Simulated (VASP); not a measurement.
A run of VASP 6.6.1:

The input INCAR:

```
SYSTEM = Sb7S
PREC = Accurate ; ENCUT = 500
EDIFF = 1E-6 ; ISMEAR = 0
SIGMA = 0.2 ; LREAL = .False.
LASPH = .True. ; NELM = 120
ALGO = Normal ; ISIF = 2
LWAVE = .False. ; LCHARG = .False.
GGA = PE ; NBANDS = 30
GGA_COMPAT = .False.
```

Contents of KPOINTS:

```
Automatic mesh
0
Gamma
  3 3 3
  0 0 0
```

POSCAR

```
Sb7S
1.0
    3.5888023276      2.0719959899      6.7704654220
   -3.5888023276      2.0719959899      6.7704654220
    0.0000000000     -4.1439919798      6.7704654220
Sb S
7 1
Direct
    0.1458276763      0.7365369567      0.1458276763
    0.1458276763      0.1458276763      0.7365369567
    0.7365369567      0.1458276763      0.1458276763
    0.6843335799      0.2713551473      0.6843335799
    0.6843335799      0.6843335799      0.2713551473
    0.2713551473      0.6843335799      0.6843335799
    0.1279735184      0.1279735184      0.1279735184
    0.4469301850      0.4469301850      0.4469301850
```

Potentials or basis: VASP PAW PBE potentials, release 64 (Sb, S).

Command:

```sh
$ cat potpaw_PBE.64/Sb/POTCAR potpaw_PBE.64/S/POTCAR > POTCAR
$ mpirun -np 1 vasp_std > vasp.out
```

Hardware: 1 thread of Intel Xeon 8481C, on a shared host.

**Question.** Estimate the wall time of this run.

**Answer.** It took 120 s on 1 thread of Intel Xeon 8481C, with other jobs on the host, peak memory 0.5 GiB. Counts: scf iterations 16, k points 6.
